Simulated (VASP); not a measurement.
The system is CO, in a box.

```
C O
1.0
    12.00000    0.00000    0.00000
     0.00000   12.50000    0.00000
     0.00000    0.00000   14.00000
C O
1 1
Direct
  0.50000 0.49600 0.42874
  0.50000 0.49600 0.50983
```

Base run:

```yaml
Program: VASP 6.6.1
Functional: revPBE
Potentials_or_basis: VASP PAW PBE potentials, release 64 (C, O)
Cutoff: 520 eV
k_mesh: 1 × 1 × 1
Occupations: gaussian, width 0.01 eV
Spin: no spin polarisation
```

Its results: gap between the frontier levels 7.02 eV; largest force 1.357 eV/Å.

**Question.** The run is repeated on the same cell with these changes: functional from revPBE to PBE; dispersion from none to D3(BJ). What comes out?

**Answer.** Gap between the frontier levels 6.97 eV; largest force 0.939 eV/Å.

Several settings changed at once.

Caveats: the PAW data sets were made with another functional, which shifts forces and pressure a little (at least some runs).

Wall times with 2 atoms in the input: PBE+D3(BJ) single point, 2.7 min; revPBE single point, 3.7 min. They ran on one MPI rank of Intel Xeon 8481C. Launch command: `mpirun -np 1 vasp_gam > vasp.out`. Each time covers all that its run computed. The hosts were shared with other jobs, which can slow a run.
